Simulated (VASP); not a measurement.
Runs of VASP 6.6.1 on Ba. The structure is that of space group Im-3m (No. 229), or close to it. The cells are those of the table. 

```csv
spin,cell,smearing,gap on the mesh (eV),pressure (GPa),moment (μB)
"non-collinear, typed start","a = 4.427 Å, angles 109.5°, 1 atom",fermi-dirac 0.1 eV,none,-5.2,0.00
"non-collinear, zero start, SOC","a = 4.399 Å, angles 109.5°, 1 atom",gaussian 0.1 eV,-,-5.3,0.00
"non-collinear, typed start","a = 4.341 Å, angles 109.5°, 1 atom",fermi-dirac 0.1 eV,none,-5.6,0.00
"non-collinear, typed start","a = 4.370 Å, angles 109.5°, 1 atom",fermi-dirac 0.1 eV,none,(a),0.00
"non-collinear, zero start, SOC","a = 4.370 Å, angles 109.5°, 1 atom",gaussian 0.1 eV,-,-5.4,0.00
"non-collinear, zero start, SOC","a = 4.341 Å, angles 109.5°, 1 atom",gaussian 0.1 eV,-,-5.6,0.00
"non-collinear, typed start","a = 4.283 Å, angles 109.5°, 1 atom",fermi-dirac 0.1 eV,none,-5.8,0.00
"non-collinear, typed start","a = 4.399 Å, angles 109.5°, 1 atom",fermi-dirac 0.1 eV,none,-5.4,0.00
"non-collinear, typed start","a = 4.312 Å, angles 109.5°, 1 atom",fermi-dirac 0.1 eV,none,-5.7,0.00
"non-collinear, typed start","a = 4.253 Å, angles 109.5°, 1 atom",fermi-dirac 0.1 eV,none,(b),0.00
"non-collinear, zero start, SOC","a = 4.427 Å, angles 109.5°, 1 atom",gaussian 0.1 eV,-,-5.2,0.00
```

Alike in all rows: task single point; level RPBE+D3(BJ); potentials or basis VASP PAW PBE potentials, release 64 (Ba_sv); k mesh 6 × 6 × 6; cutoff (eV) 520.

Task: Fill in the values left out.

Result: (a) -5.5; (b) -5.9.

Caveats: the cell stands under tension; the dispersion term is far too large for a dense solid, which distorts pressure and volume; the PAW data sets were made with another functional, which shifts forces and pressure a little; spin-orbit coupling is left out, which moves the levels of the heavy elements (at least some runs).

A k mesh can miss the band edges, and rows without SOC leave out spin-orbit coupling on Ba.

A gap of «none» marks levels without a gap at the run's occupations.

Wall times: RPBE+D3(BJ) single point with spin-orbit coupling (4 runs), 19 to 40 s each; RPBE+D3(BJ) single point (7 runs), 64 s to 4.8 min each. They ran on one MPI rank of AMD EPYC 9R45 (Zen 5) or Intel Xeon Platinum 8375C (Ice Lake). Launch command: `mpirun -np 1 vasp_ncl > vasp.out`. This isn't a like-for-like benchmark. The hosts were shared with other jobs.
